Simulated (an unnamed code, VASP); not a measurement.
# NaTlTe2 in VASP and in the unnamed code

```
CELL_PARAMETERS angstrom
4.74929 0.00000 0.00000
0.00000 4.74929 0.00000
0.00000 0.00000 7.54212
ATOMIC_POSITIONS crystal
Na 0.00000 0.00000 0.00000
Te 0.00000 0.50000 0.26781
Te 0.50000 0.00000 0.73219
Tl 0.50000 0.50000 0.50000
```

Alike in both runs: task single point; functional PBE; k mesh 4 × 4 × 4; occupations fermi-dirac, width 0.02 eV; no spin polarisation.

|  | VASP | unnamed code |
| --- | --- | --- |
| version | VASP 6.6.1 | unnamed code |
| potentials or method | VASP PAW PBE potentials, release 64 (Na_pv, Te, Tl_d) | plane waves, PAW |
| plane-wave cutoff (eV) | 520 | 420 |
| valence electrons in the cell | 32 | 54 |

The unnamed code gave:

| Item | Value |
| --- | --- |
| pressure (GPa) | -0.5 |
| rms of the force components (eV/Å) | 0.029 |

Q: Estimate VASP's values.

A: Pressure (GPa): -0.5; rms of the force components (eV/Å): 0.030.

VASP's potentials hold 32 valence electrons a cell and the unnamed code's 54, so a difference there can come from the potentials and not from the codes.

Neither program's run includes spin-orbit coupling.

How long it took:

|  | VASP | unnamed code |
| --- | --- | --- |
| wall time | not given | 3.2 s |
| run on | 1 core | 2 threads |
| processor | virtual AMD Turin | Arm Neoverse V2 |
| launch command | `mpirun -np 1 vasp_std > vasp.out` | `dft run input.yaml --threads 2 --pin off --max-ram 2764MiB --backend cpu --events-out ev --progress --plain --runs-dir out` |

Each time is that of a single run on a host shared with other jobs, which can slow it. A run may also have computed things that aren't shown. The unnamed code was a development build.
